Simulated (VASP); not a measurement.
# Fe (P6_3/mmc) in VASP: single point with r2SCAN

Aim: the single point of Fe with r2SCAN.

All numbers are computed with VASP 6.6.1; they aren't measurements. Logs are shortened: lines on timing, memory, paths and dates and some standing lists are left out, and cuts for length are marked.

### Step 1. The cell of the first run

Symmetry: P6_3/mmc, No. 194, hexagonal system. Conventional cell: a = 2.510 Å, b = 2.510 Å, c = 4.290 Å, α = 90.00°, β = 90.00°, γ = 120.00°. Within 3.3 Å of Fe (site symmetry -6m2) lie 12 Fe at 2.51 to 2.59 Å.

This isn't the form of Fe at room conditions, which is bcc.

### Step 2. Single point, r2SCAN, collinear spin, antiferromagnetic start

POSCAR

```
Fe
1.0
    2.5098260689      0.0000000000      0.0000000000
   -1.2549130345      2.1735731347      0.0000000000
    0.0000000000      0.0000000000      4.2896983813
Fe
2
Direct
    0.3333333333      0.6666666667      0.2500000000
    0.6666666667      0.3333333333      0.7500000000
```

INCAR.step1

```
  ALGO = Normal
  EDIFF = 1E-5
  ENCUT = 660
  GGA = PE
  GGA_COMPAT = False
  ISMEAR = -1
  ISPIN = 2
  LASPH = True
  LCHARG = False
  LMAXMIX = 4
  LREAL = False
  LWAVE = True
  MAGMOM = 2.658 -2.658
  NBANDS = 19
  NELM = 200
  PREC = Accurate
  SIGMA = 0.1
```

INCAR.step2

```
  ALGO = Normal
  EDIFF = 1E-6
  ENCUT = 660
  GGA_COMPAT = False
  ISIF = 2
  ISMEAR = -1
  ISPIN = 2
  ISTART = 1
  LASPH = True
  LCHARG = True
  LELF = True
  LMAXMIX = 4
  LMIXTAU = True
  LORBIT = 11
  LREAL = False
  LVHAR = True
  LWAVE = False
  MAGMOM = 2.658 -2.658
  METAGGA = R2SCAN
  NBANDS = 19
  NELM = 200
  PREC = Accurate
  SIGMA = 0.1
```

KPOINTS

```
k-points
0
Gamma
  7 7 4
```

Potentials or basis: VASP PAW PBE potentials, release 64 (Fe).

Started as:

```
cat potpaw_PBE.64/Fe/POTCAR > POTCAR
cp INCAR.step1 INCAR
mpirun -np 1 vasp_std > vasp.out
cp INCAR.step2 INCAR
mpirun -np 1 vasp_std > vasp.out
```

OUTCAR:

```text
EDIFF = 1E-6
   ENCUT = 660
   ISIF = 2
   ISMEAR = -1
   ISPIN = 2
   ISTART = 1
   LASPH = True
   LORBIT = 11
   LREAL = False
   METAGGA = R2SCAN
   NELM = 200
   PREC = Accurate

 ion  position               nearest neighbor table
   1  0.333  0.667  0.250-   2 2.59   2 2.59   2 2.59   2 2.59   2 2.59   2 2.59
   2  0.667  0.333  0.750-   1 2.59   1 2.59   1 2.59   1 2.59   1 2.59   1 2.59

  LATTYP: Found a hexagonal cell.
 ALAT       =     2.5098260689
 C/A-ratio  =     1.7091616166

  Lattice vectors:

 A1 = (   2.5098260689,   0.0000000000,   0.0000000000)
 A2 = (  -1.2549130345,   2.1735731347,   0.0000000000)
 A3 = (   0.0000000000,   0.0000000000,   4.2896983813)

Analysis of symmetry for initial positions (statically):
=====================================================================
 Subroutine PRICEL returns:
 Original cell was already a primitive cell.

 Routine SETGRP: Setting up the symmetry group for a
 hexagonal supercell.

 Subroutine GETGRP returns: Found 24 space group operations
 (whereof 12 operations were pure point group operations)
 out of a pool of 24 trial point group operations.

The static configuration has the point symmetry D_3d.
 The point group associated with its full space group is D_6h.

Analysis of symmetry for dynamics (positions and initial velocities):
=====================================================================
 Subroutine PRICEL returns:
 Original cell was already a primitive cell.

 Routine SETGRP: Setting up the symmetry group for a
 hexagonal supercell.

 Subroutine GETGRP returns: Found 24 space group operations
 (whereof 12 operations were pure point group operations)
 out of a pool of 24 trial point group operations.

The dynamic configuration has the point symmetry D_3d.
 The point group associated with its full space group is D_6h.

Analysis of structural, dynamic, and magnetic symmetry:
=====================================================================
 Subroutine PRICEL returns:
 Original cell was already a primitive cell.

 Routine SETGRP: Setting up the symmetry group for a
 hexagonal supercell.

 Subroutine GETGRP returns: Found 24 space group operations
 (whereof 12 operations were pure point group operations)
 out of a pool of 24 trial point group operations.

The overall configuration has the point symmetry D_3d.
 The point group associated with its full space group is D_6h.

[... 119 lines left out ...]
  Fermi-wavevector in a.u.,A,eV,Ry     =   1.442226  2.725412 28.300328  2.080015
  Thomas-Fermi vector in A             =   2.560770
   LORBIT       =     11    0 simple, 1 ext, 2 COOP (PROOUT), +10 PAW based schemes
   METAGGA = R2SCAN    functional components
   LHFCALC =     F    Hartree Fock is set to
   AEXX    =    0.0000 exact exchange contribution
   IVDW    =     0    specifies the selected vdW correction
   LEPSILON=     F    determine dielectric tensor
   LRPA    =     F    only Hartree local field effects (RPA)
 spin polarized calculation
  energy-cutoff  :      660.00
  volume of cell :       23.40
 maximum number of plane-waves:       912
 NGX is ok and might be reduce to    24

 number of electron      16.0000003 magnetization       0.0000000

 number of electron      16.0000003 magnetization      -0.0000000

 Free energy of the ion-electron system (eV)
  ---------------------------------------------------
  ext. energy  EPLUGINS =         0.00000000
  ---------------------------------------------------
  free energy    TOTEN  =       -27.96791467 eV

  energy without entropy =      -27.88938815  energy(sigma->0) =      -27.92865141

 E-fermi :   5.9302     XC(G=0): -14.0766

 val. band max:        5.9299117713   @ k =   0.1429   0.0000   0.2500
 cond. band min:       5.9386211647   @ k =   0.2857   0.2857   0.0000
 fundamental gap:      0.0087093934
 Fermi energy:         5.9302434751

 spin component 1

 k-point     1 :       0.0000    0.0000    0.0000
  band No.  band energies     occupation
      1      -3.2919      1.00000
      2       0.5602      1.00000
      3       2.8493      1.00000
      4       2.8493      1.00000
      5       3.6771      1.00000
      6       3.6771      1.00000
[... 504 lines left out ...]
      5       2.6753      1.00000
      6       4.4799      1.00000
[... 11 lines left out ...]
     18      26.4102      0.00000
     19      30.1138      0.00000
 Fermi energy:         5.9302434751

 spin component 2

 k-point     1 :       0.0000    0.0000    0.0000
  band No.  band energies     occupation
      1      -3.2919      1.00000
      2       0.5602      1.00000
      3       2.8493      1.00000
      4       2.8493      1.00000
      5       3.6771      1.00000
      6       3.6771      1.00000
[... 505 lines left out ...]
      6       4.4799      1.00000
[... 11 lines left out ...]
     18      26.4102      0.00000
     19      30.1138      0.00000

------------------------ aborting loop because EDIFF is reached ----------------------------------------

  FORCE on cell =-STRESS in cart. coord.  units (eV):
  Direction    XX          YY          ZZ          XY          YZ          ZX
  --------------------------------------------------------------------------------------
  -------------------------------------------------------------------------------------
  Total       -0.1240696     -0.1240696      0.1513480      0.0000000     -0.0000000      0.0000000
  in kB       -8.4943708     -8.4943708     10.3619773      0.0000000     -0.0000000      0.0000000
  external PRESSURE =      -2.2089214 kB  Pullay stress =       0.0000000 kB

 VOLUME and BASIS-vectors are now :
 -----------------------------------------------------------------------------
  energy-cutoff  :      660.00
  volume of cell :       23.40
      direct lattice vectors                 reciprocal lattice vectors
     2.509826069  0.000000000  0.000000000     0.398433984  0.230035968  0.000000000
    -1.254913034  2.173573135  0.000000000     0.000000000  0.460071936  0.000000000
     0.000000000  0.000000000  4.289698381     0.000000000  0.000000000  0.233116623

 POSITION                                       TOTAL-FORCE (eV/Angst)
 -----------------------------------------------------------------------------------
     -0.00000      1.44905      1.07242        -0.000000     -0.000000      0.000000
      1.25491      0.72452      3.21727         0.000000      0.000000      0.000000
 -----------------------------------------------------------------------------------
    total drift:                               -0.000000      0.000000     -0.000000

  FREE ENERGIE OF THE ION-ELECTRON SYSTEM (eV)
  ---------------------------------------------------
  free  energy   TOTEN  =       -27.9679146687 eV

  energy  without entropy=      -27.8893881512  energy(sigma->0) =      -27.92865141

 total charge

# of ion       s       p       d       tot
------------------------------------------
    1        0.498   0.571   6.148   7.216
    2        0.498   0.571   6.148   7.216
--------------------------------------------------
tot          0.995   1.141  12.296  14.432

 magnetization (x)

# of ion       s       p       d       tot
------------------------------------------
    1        0.015   0.025   2.617   2.658
    2       -0.015  -0.025  -2.617  -2.658
--------------------------------------------------
tot          0.000   0.000   0.000   0.000
```

Wall time 2 min (1 thread of Intel Xeon (Emerald Rapids), shared host); peak memory 0.19 GiB.

Results:

```yaml
Free_energy: -27.9679 eV
Pressure: -0.2 GPa
Band_gap_on_the_k_mesh: zero (filled and empty bands overlap)
Net_moment: 0.00 μB per cell
Site_moments: Fe +2.66, -2.66 μB
Valence_electrons_inside_the_program's_atomic_spheres: Fe 7.22
```

Stress tensor (GPa, compression positive):
```
-0.85  0.00  0.00
 0.00 -0.85  0.00
 0.00  0.00  1.04
```

Levels at points of the mesh, in eV from the Fermi level:
Spin up:
```tsv
k point	band 4	band 5	band 6	band 7	band 8	band 9	band 10	band 11	band 12	band 13
(0.00, 0.00, 0.00)	-3.08	-2.25	-2.25	-1.94	-1.11	0.23	0.23	1.89	1.89	6.44
(0.00, 0.00, 0.50)	-3.11	-3.11	-2.30	-2.30	-1.28	0.35	0.35	1.88	1.88	13.43
```
Spin down:
| k point | band 4 | band 5 | band 6 | band 7 | band 8 | band 9 | band 10 | band 11 | band 12 | band 13 |
| --- | --- | --- | --- | --- | --- | --- | --- | --- | --- | --- |
| (0.00, 0.00, 0.00) | -3.08 | -2.25 | -2.25 | -1.94 | -1.11 | 0.23 | 0.23 | 1.89 | 1.89 | 6.44 |
| (0.00, 0.00, 0.50) | -3.11 | -3.11 | -2.30 | -2.30 | -1.28 | 0.35 | 0.35 | 1.88 | 1.88 | 13.43 |

Caveat: the k points lie up to 0.41 Å⁻¹ apart, too coarse for converged energies and pressures of a metal; the antiferromagnetic order is the one typed at the start, and another may lie lower; the PAW data sets were made with another functional, which shifts forces and pressure a little.
